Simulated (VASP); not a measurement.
# CoSi (P1) in VASP: single point with PBEsol

Aim: the single point of CoSi with PBEsol.

All numbers are computed with VASP 6.6.1; they aren't measurements. Logs are shortened: lines on timing, memory, paths and dates and some standing lists are left out, and cuts for length are marked.

### Step 1. The cell of the first run

The typed cell holds 8 atoms: a = 4.386 Å, b = 4.386 Å, c = 4.386 Å, α = 90.00°, β = 90.00°, γ = 90.00°.

### Step 2. Single point, PBEsol (atom 1 (Co) moved +0.150 Å towards its neighbour atom 2 (Co) at 2.698 Å)

INCAR

```
SYSTEM = CoSi
PREC = Accurate
ENCUT = 520
EDIFF = 1E-6
ISMEAR = 0
SIGMA = 0.15
LREAL = .FALSE.
LASPH = .TRUE.
NELM = 60
ALGO = Fast
ISIF = 2
LWAVE = .FALSE.
LCHARG = .TRUE.
GGA = PS
LELF = .TRUE.
LVHAR = .TRUE.
NBANDS = 36
```

KPOINTS

```
regular mesh
0
G
  10 10 10
  0 0 0
```

POSCAR

```
CoSi
1.0
    4.3858255225      0.0000000000      0.0000000000
    0.0000000000      4.3858255225      0.0000000000
    0.0000000000      0.0000000000      4.3858255225
Co Si
4 4
Direct
    0.1572485599      0.1294495820      0.1178456964
    0.3543553257      0.8543553257      0.6456446743
    0.6456446743      0.3543553257      0.8543553257
    0.8543553257      0.6456446743      0.3543553257
    0.8433288496      0.8433288496      0.8433288496
    0.6566711504      0.1566711504      0.3433288496
    0.3433288496      0.6566711504      0.1566711504
    0.1566711504      0.3433288496      0.6566711504
```

Potentials or basis: VASP PAW PBE potentials, release 64 (Co, Si).

On the command line:

```sh
$ cat potpaw_PBE.64/Co/POTCAR potpaw_PBE.64/Si/POTCAR > POTCAR
$ mpirun -np 1 vasp_std > vasp.out
```

OUTCAR:

```text
SYSTEM = CoSi
   PREC = Accurate
   ENCUT = 520
   EDIFF = 1E-6
   ISMEAR = 0
   LREAL = .FALSE.
   LASPH = .TRUE.
   NELM = 60
   ISIF = 2
   GGA = PS

 ion  position               nearest neighbor table
   1  0.157  0.129  0.118-   5 2.22   8 2.23   7 2.23   6 2.41   6 2.41   7 2.46   8 2.54   2 2.55
                             3 2.63   3 2.71   4 2.71   2 2.75   4 2.82
   2  0.354  0.854  0.646-   6 2.30   5 2.31   7 2.31   8 2.31   7 2.40   8 2.40   5 2.40   1 2.55
                             3 2.70   3 2.70   4 2.70   4 2.70   1 2.75
   3  0.646  0.354  0.854-   7 2.30   6 2.31   5 2.31   8 2.31   6 2.40   8 2.40   5 2.40   1 2.63
                             4 2.70   2 2.70   2 2.70   4 2.70   1 2.71
   4  0.854  0.646  0.354-   8 2.30   6 2.31   7 2.31   5 2.31   5 2.40   6 2.40   7 2.40   3 2.70
                             2 2.70   2 2.70   3 2.70   1 2.71   1 2.82
   5  0.843  0.843  0.843-   1 2.22   2 2.31   3 2.31   4 2.31   4 2.40   3 2.40   2 2.40   6 2.71
                             7 2.71   8 2.71   6 2.71   8 2.71   7 2.71
   6  0.657  0.157  0.343-   2 2.30   3 2.31   4 2.31   3 2.40   4 2.40   1 2.41   1 2.41   7 2.71
                             8 2.71   5 2.71   5 2.71   7 2.71   8 2.71
   7  0.343  0.657  0.157-   1 2.23   3 2.30   2 2.31   4 2.31   2 2.40   4 2.40   1 2.46   8 2.71
                             5 2.71   8 2.71   6 2.71   6 2.71   5 2.71
   8  0.157  0.343  0.657-   1 2.23   4 2.30   3 2.31   2 2.31   2 2.40   3 2.40   1 2.54   7 2.71
                             5 2.71   7 2.71   5 2.71   6 2.71   6 2.71

  LATTYP: Found a simple cubic cell.
 ALAT       =     4.3858255225

  Lattice vectors:

 A1 = (   4.3858255225,   0.0000000000,   0.0000000000)
 A2 = (   0.0000000000,   4.3858255225,   0.0000000000)
 A3 = (   0.0000000000,   0.0000000000,   4.3858255225)

Analysis of symmetry for initial positions (statically):
=====================================================================
 Subroutine PRICEL returns:
 Original cell was already a primitive cell.

 Routine SETGRP: Setting up the symmetry group for a
 simple cubic supercell.

 Subroutine GETGRP returns: Found  1 space group operations
 (whereof  1 operations were pure point group operations)
 out of a pool of 48 trial point group operations.

The static configuration has the point symmetry C_1 .

Analysis of symmetry for dynamics (positions and initial velocities):
=====================================================================
 Subroutine PRICEL returns:
 Original cell was already a primitive cell.

 Routine SETGRP: Setting up the symmetry group for a
 simple cubic supercell.

 Subroutine GETGRP returns: Found  1 space group operations
 (whereof  1 operations were pure point group operations)
 out of a pool of 48 trial point group operations.

The dynamic configuration has the point symmetry C_1 .

 Subroutine INISYM returns: Found  1 space group operations
 (whereof  1 operations are pure point group operations),
 and found     1 'primitive' translations

----------------------------------------------------------------------------------------

                                     Primitive cell

  volume of cell :      84.3634

  direct lattice vectors                    reciprocal lattice vectors
     4.385825523  0.000000000  0.000000000     0.228007246  0.000000000  0.000000000
     0.000000000  4.385825523  0.000000000     0.000000000  0.228007246  0.000000000
     0.000000000  0.000000000  4.385825523     0.000000000  0.000000000  0.228007246

  length of vectors
     4.385825523  4.385825523  4.385825523     0.228007246  0.228007246  0.228007246

  position of ions in fractional coordinates (direct lattice)
     0.157248560  0.129449582  0.117845696
     0.354355326  0.854355326  0.645644674
     0.645644674  0.354355326  0.854355326
     0.854355326  0.645644674  0.354355326
     0.843328850  0.843328850  0.843328850
     0.656671150  0.156671150  0.343328850
     0.343328850  0.656671150  0.156671150
     0.156671150  0.343328850  0.656671150

  ion indices of the primitive-cell ions
   primitive index   ion index
                 1           1
                 2           2
                 3           3
                 4           4
                 5           5
                 6           6
                 7           7
                 8           8

----------------------------------------------------------------------------------------

 KPOINTS: regular mesh

Automatic generation of k-mesh.
 Grid dimensions read from file:
 generate k-points for:   10   10   10

 Generating k-lattice:

  Cartesian coordinates                     Fractional coordinates (reciprocal lattice)
     0.022800725  0.000000000  0.000000000     0.100000000  0.000000000  0.000000000
     0.000000000  0.022800725  0.000000000     0.000000000  0.100000000  0.000000000
     0.000000000  0.000000000  0.022800725     0.000000000  0.000000000  0.100000000

  Length of vectors
     0.022800725  0.022800725  0.022800725

  Shift w.r.t. Gamma in fractional coordinates (k-lattice)
     0.000000000  0.000000000  0.000000000

 Subroutine IBZKPT returns following result:
 ===========================================

 Found    504 irreducible k-points:

 Following reciprocal coordinates:
            Coordinates               Weight
  0.000000  0.000000  0.000000      1.000000
  0.100000  0.000000  0.000000      2.000000
  0.000000  0.100000  0.000000      2.000000
  0.000000  0.000000  0.100000      2.000000
  0.200000  0.000000  0.000000      2.000000
  0.000000  0.200000  0.000000      2.000000
[... 16 lines left out ...]
  0.200000  0.100000  0.000000      2.000000
  0.000000  0.200000  0.100000      2.000000
 [... further k-points ...]
   k-points           NKPTS =    504   k-points in BZ     NKDIM =    504   number of bands    NBANDS=     36
   number of dos      NEDOS =    301   number of ions     NIONS =      8
   total plane-waves  NPLWV =  46656
   dimension x,y,z NGX =    36 NGY =   36 NGZ =   36
   dimension x,y,z NGXF=    72 NGYF=   72 NGZF=   72
   ions per type =               4   4
   NGX,Y,Z   is equivalent  to a cutoff of  13.65, 13.65, 13.65 a.u.
   NGXF,Y,Z  is equivalent  to a cutoff of  27.29, 27.29, 27.29 a.u.
 SYSTEM =  CoSi
   PREC   = accura    normal or accurate (medium, high low for compatibility)
   ISTART =      0    job   : 0-new  1-cont  2-samecut
   ICHARG =      2    charge: 1-file 2-atom 10-const
   ISPIN  =      1    spin polarized calculation?
   LNONCOLLINEAR =      F non collinear calculations
   LSORBIT =      F    spin-orbit coupling
   LASPH  =      T    aspherical Exc in radial PAW
   ENCUT  =  520.0 eV  38.22 Ry    6.18 a.u.   8.15  8.15  8.15*2*pi/ulx,y,z
   NELM   =     60;   NELMIN=  2; NELMDL= -5     # of ELM steps
   EDIFF  = 0.1E-05   stopping-criterion for ELM
   LREAL  =      F    real-space projection
   EDIFFG = 0.1E-04   stopping-criterion for IOM
   NSW    =      0    number of steps for IOM
   IBRION =     -1    ionic relax: 0-MD 1-quasi-New 2-CG
   NFREE  =      0    steps in history (QN), initial steepest desc. (CG)
   ISIF   =      2    stress and relaxation
   ISYM   =      2    0-nonsym 1-usesym 2-fastsym
   POTIM  = 0.5000    time-step for ionic-motion
   TEBEG  =    0.0;   TEEND  =   0.0 temperature during run
   PSTRESS=    0.0 pullay stress
   NELECT =      52.0000    total number of electrons
   NUPDOWN=      -1.0000    fix difference up-down
   EMIN   =  10.00;   EMAX   =-10.00  energy-range for DOS
   EFERMI =   0.00;   METHOD = LEGACY
   ISMEAR =     0;   SIGMA  =   0.15  broadening in eV -4-tet -1-fermi 0-gaus
   EFERMI_NEDOS =   21; number of points for ismear=-14 and -15
   IALGO  =     68    algorithm
   IMIX   =      4    mixing-type and parameters
     AMIX     =   0.40;   BMIX     =  1.00
     AMIX_MAG =   1.60;   BMIX_MAG =  1.00
  volume/ion in A,a.u.               =      10.55        71.16
  Fermi-wavevector in a.u.,A,eV,Ry     =   1.393236  2.632834 26.410347  1.941106
  Thomas-Fermi vector in A             =   2.516901
   LORBIT       =      0    0 simple, 1 ext, 2 COOP (PROOUT), +10 PAW based schemes
   GGA     = PS    functional components
   LHFCALC =     F    Hartree Fock is set to
   AEXX    =    0.0000 exact exchange contribution
   IVDW    =     0    specifies the selected vdW correction
   LEPSILON=     F    determine dielectric tensor
   LRPA    =     F    only Hartree local field effects (RPA)
 non-spin polarized calculation
 RMM-DIIS sequential band-by-band and
 Gauss-broadening in eV      SIGMA  =   0.15
  energy-cutoff  :      520.00
  volume of cell :       84.36
 maximum number of plane-waves:      2301
 NGX is ok and might be reduce to    36

 number of electron      51.9999988 magnetization

 Free energy of the ion-electron system (eV)
  ---------------------------------------------------
  ext. energy  EPLUGINS =         0.00000000
  ---------------------------------------------------
  free energy    TOTEN  =       -59.68072125 eV

  energy without entropy =      -59.66385059  energy(sigma->0) =      -59.67228592

 E-fermi :  12.5319     XC(G=0): -13.1258

 val. band max:       12.5288291050   @ k =   0.1000   0.0000   0.1000
 cond. band min:      12.5375583218   @ k =  -0.4000   0.5000   0.4000
 fundamental gap:      0.0087292168
 Fermi energy:        12.5318549213

 k-point     1 :       0.0000    0.0000    0.0000
  band No.  band energies     occupation
      1      -1.4539      2.00000
      2       4.1459      2.00000
      3       4.1533      2.00000
      4       4.1795      2.00000
      5       6.8212      2.00000
      6       6.8412      2.00000
[... 28 lines left out ...]
     35      16.2336      0.00000
     36      17.5019      0.00000

 k-point     2 :       0.1000    0.0000    0.0000
  band No.  band energies     occupation
      1      -1.3775      2.00000
      2       3.5351      2.00000
      3       4.2020      2.00000
      4       4.6391      2.00000
      5       6.4654      2.00000
      6       6.8942      2.00000
[... 850 lines left out ...]
 k-point    24 :       0.0000    0.2000    0.1000
  band No.  band energies     occupation
      1      -1.0741      2.00000
      2       2.7816      2.00000
      3       4.0379      2.00000
      4       5.1870      2.00000
      5       6.2122      2.00000
      6       7.0345      2.00000
[... 28 lines left out ...]
     35      17.3645      0.00000
     36      17.9339      0.00000

 [... further k-points ...]

------------------------ aborting loop because EDIFF is reached ----------------------------------------

  FORCE on cell =-STRESS in cart. coord.  units (eV):
  Direction    XX          YY          ZZ          XY          YZ          ZX
  --------------------------------------------------------------------------------------
  -------------------------------------------------------------------------------------
  Total        0.4420164      0.7556025      1.0760945     -0.1222479     -0.1131863      0.3902217
  in kB        8.3945020     14.3499336     20.4365197     -2.3216562     -2.1495639      7.4108495
  external PRESSURE =      14.3936518 kB  Pullay stress =       0.0000000 kB

 VOLUME and BASIS-vectors are now :
 -----------------------------------------------------------------------------
  energy-cutoff  :      520.00
  volume of cell :       84.36
      direct lattice vectors                 reciprocal lattice vectors
     4.385825523  0.000000000  0.000000000     0.228007246  0.000000000  0.000000000
     0.000000000  4.385825523  0.000000000     0.000000000  0.228007246  0.000000000
     0.000000000  0.000000000  4.385825523     0.000000000  0.000000000  0.228007246

 POSITION                                       TOTAL-FORCE (eV/Angst)
 -----------------------------------------------------------------------------------
      0.68966      0.56774      0.51685        -0.657519      0.951923      1.660452
      1.55414      3.74705      2.83168         0.205636     -0.163993     -0.423944
      2.83168      1.55414      3.74705         0.094929      0.009950     -0.090507
      3.74705      2.83168      1.55414         0.124335     -0.180125     -0.077367
      3.69869      3.69869      3.69869        -0.287621     -0.253430     -0.250076
      2.88005      0.68713      1.50578         0.264172     -0.074192     -0.223530
      1.50578      2.88005      0.68713         0.206616     -0.381834     -0.065896
      0.68713      1.50578      2.88005         0.049453      0.091701     -0.529131
 -----------------------------------------------------------------------------------
    total drift:                                0.000036     -0.000151     -0.000073

  FREE ENERGIE OF THE ION-ELECTRON SYSTEM (eV)
  ---------------------------------------------------
  free  energy   TOTEN  =       -59.6807212482 eV

  energy  without entropy=      -59.6638505879  energy(sigma->0) =      -59.67228592
```

Run time: 38 min. Hardware: 1 thread of Oxide Virtual Turin-like, shared host; peak memory 1.1 GiB.

Results:

| Item | Value |
| --- | --- |
| Free energy | -59.6807 eV |
| Pressure | 1.4 GPa |
| Largest force | 2.024 eV/Å |
| Band gap on the k mesh | zero (bands 26 and 27 overlap by 0.26 eV) |

Forces on the atoms (eV/Å):
```
Co  -0.658  0.952  1.660
Co   0.206 -0.164 -0.424
Co   0.095  0.010 -0.091
Co   0.124 -0.180 -0.077
Si  -0.288 -0.253 -0.250
Si   0.264 -0.074 -0.224
Si   0.207 -0.382 -0.066
Si   0.049  0.092 -0.529
```

Stress tensor (GPa, compression positive):
```
 0.84 -0.23  0.74
-0.23  1.43 -0.21
 0.74 -0.21  2.04
```

Levels at points of the mesh, in eV from the Fermi level:
| k point | band 23 | band 24 | band 25 | band 26 | band 27 | band 28 | band 29 | band 30 |
| --- | --- | --- | --- | --- | --- | --- | --- | --- |
| (0.00, 0.00, 0.00) | -0.86 | -0.83 | -0.12 | -0.09 | 0.04 | 2.47 | 2.57 | 2.68 |
| (0.50, 0.00, 0.00) | -0.78 | -0.72 | -0.58 | -0.49 | 0.85 | 1.02 | 1.50 | 1.63 |
| (0.00, 0.50, 0.00) | -0.75 | -0.72 | -0.57 | -0.51 | 0.93 | 1.14 | 1.48 | 1.61 |
| (0.00, 0.00, 0.50) | -0.81 | -0.71 | -0.58 | -0.47 | 0.91 | 1.05 | 1.46 | 1.51 |
| (0.50, 0.50, 0.00) | -1.11 | -1.01 | -0.13 | -0.06 | 0.57 | 0.70 | 1.98 | 2.08 |
| (0.00, 0.50, 0.50) | -1.11 | -1.06 | -0.14 | -0.03 | 0.55 | 0.59 | 2.02 | 2.06 |
| (0.50, 0.00, 0.50) | -1.18 | -1.07 | -0.18 | -0.03 | 0.44 | 0.58 | 2.13 | 2.15 |
| (0.50, 0.50, 0.50) | -1.24 | -1.23 | -0.38 | -0.30 | -0.25 | -0.15 | 5.40 | 5.49 |

Caveat: the cell differs from its parent crystal (atom 1 (Co) moved +0.150 Å towards its neighbour atom 2 (Co) at 2.698 Å); the PAW data sets were made with another functional, which shifts forces and pressure a little.
